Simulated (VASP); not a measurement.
Here is a VASP 6.6.1 calculation.

File INCAR:

```
ALGO = Normal ; EDIFF = 1E-6
ENCUT = 520 ; GGA = PE
ISIF = 2 ; ISMEAR = 0
LASPH = True ; LCHARG = True
LELF = True ; LREAL = False
LVHAR = True ; LWAVE = False
NBANDS = 16 ; NELM = 80
PREC = Accurate ; SIGMA = 0.1
```

File KPOINTS:

```
k-points
0
Gamma
  16 16 16
```

POSCAR

```
NaZr
1.0
    3.6536633116      0.0000000000      0.0000000000
    0.0000000000      3.6536633116      0.0000000000
    0.0000000000      0.0000000000      3.6536633116
Na Zr
1 1
Direct
    0.5000000000      0.5000000000      0.5000000000
    0.0000000000      0.0000000000      0.0000000000
```

Potentials or basis: VASP PAW PBE potentials, release 64 (Na_pv, Zr_sv).

Launch:

```sh
$ cat potpaw_PBE.64/Na_pv/POTCAR potpaw_PBE.64/Zr_sv/POTCAR > POTCAR
$ mpirun -np 1 vasp_std > vasp.out
```

(1) Predict the band gap on the k mesh.

(2) Predict the pressure.

## Answers

(1) zero (an odd number of electrons rules out a gap without spin polarisation).

(2) 0.0 GPa.

Timing: the PBE single point behind this (2 atoms in its input) took 74 s of wall time on one MPI rank of Intel Xeon Platinum 8259CL (Skylake/Cascade Lake). The host was shared with other jobs, which can slow a run.
